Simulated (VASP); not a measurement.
Ti3Al:

```
CELL_PARAMETERS angstrom
2.92754 0.00000 0.00000
-1.46377 2.53533 0.00000
0.00000 0.00000 9.22636
ATOMIC_POSITIONS crystal
Ti 0.66667 0.33333 0.00000
Ti 0.33333 0.66667 0.75059
Ti 0.33333 0.66667 0.24941
Al 0.66667 0.33333 0.50000
```

```yaml
Program: VASP 6.6.1
Task: relaxation of cell and atoms
Functional: LDA
Potentials_or_basis: VASP PAW LDA potentials, release 64 (Ti_sv, Al)
Cutoff: 500 eV
k_mesh: 17 × 17 × 5
Occupations: fermi-dirac, width 0.1 eV
Spin: no spin polarisation
```

At the start: pressure -7.0 GPa; volume 17.12 Å³/atom.

Question: How do energy, volume and symmetry change on relaxing?

Answer: Over 10 steps the energy falls by 25.3 meV/atom and the volume is 16.04 Å³/atom (-6.3 %); space group P-6m2 (No. 187, to 0.1 Å) before and after.

Step by step:
```csv
step,energy change (eV),largest force (eV/Å),pressure (GPa),volume (Å³)
1,0.0000,0.1019,-7.04,68.48
2,-0.0482,0.0067,6.03,61.30
3,-0.1000,0.0422,-0.01,64.17
4,-0.1000,0.0408,0.13,64.09
5,-0.1009,0.0133,0.13,64.07
6,-0.1010,0.0058,0.13,64.07
7,-0.1010,0.0026,0.13,64.07
8,-0.1010,0.0036,0.13,64.07
9,-0.1010,0.0036,-0.09,64.19
10,-0.1010,0.0035,-0.02,64.14
```

Final structure:
```xyz
4
Lattice="2.8576 0.0000 0.0000 -1.4288 2.4748 0.0000 0.0000 0.0000 9.0695" Properties=species:S:1:pos:R:3 pbc="T T T"
Ti    1.4288    0.8249    0.0000
Ti    0.0000    1.6499    6.8130
Ti    0.0000    1.6499    2.2565
Al    1.4288    0.8249    4.5348
```

Caveat: the highest band is partly filled, so the run has too few bands.

Timing: the LDA cell relaxation behind this (4 atoms in its input) took 29 min on one MPI rank of virtual AMD Turin. Launch command: `mpirun -np 1 vasp_std > vasp.out`. The host was shared with other jobs.
